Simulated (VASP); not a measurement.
A run of VASP 6.6.1 is set up as follows.

INCAR

```
SYSTEM = TiTe
ALGO     = Normal         ! electronic algorithm
EDIFF    = 1E-7           ! SCF threshold, eV
ENCUT    = 520            ! plane-wave cutoff, eV
GGA      = PE             ! functional
ISIF     = 2              ! what is computed and relaxed
ISMEAR   = -1             ! smearing method
LASPH    = .TRUE.         ! aspherical terms in the spheres
LCHARG   = .FALSE.        ! write CHGCAR
LREAL    = .FALSE.        ! projectors in reciprocal space
LWAVE    = .FALSE.        ! write WAVECAR
NBANDS   = 16             ! bands
NELM     = 80             ! most SCF steps
PREC     = Accurate       ! precision mode
SIGMA    = 0.05           ! smearing width, eV
```

Contents of KPOINTS:

```
k-points
0
G
  7 7 7
  0 0 0
```

Contents of POSCAR:

```
TiTe
1.0
    3.6310931200      0.0000000000      0.0000000000
    0.0000000000      3.6310931200      0.0000000000
    0.0000000000      0.0000000000      3.6310931200
Ti Te
1 1
Direct
    0.0000000000      0.0000000000      0.0000000000
    0.5000000000      0.5000000000      0.5000000000
```

Potentials or basis: VASP PAW PBE potentials, release 64 (Ti_sv, Te).

Launch:

```sh
$ cat potpaw_PBE.64/Ti_sv/POTCAR potpaw_PBE.64/Te/POTCAR > POTCAR
$ mpirun -np 1 vasp_std > vasp.out
```

**Question.** Predict the band gap on the k mesh.

**Answer.** Zero (band 9 reaches 8.83 eV, above the bottom of band 10 at 7.07 eV).

**Question.** Predict the pressure.

**Answer.** -11.0 GPa.

Caveat: spin-orbit coupling is left out, which moves the levels of the heavy elements.

Timing: the PBE single point behind this (2 atoms in its input) took 31 s of wall time on one MPI rank of Intel Xeon 8259CL. The host was shared, so the time is rough.
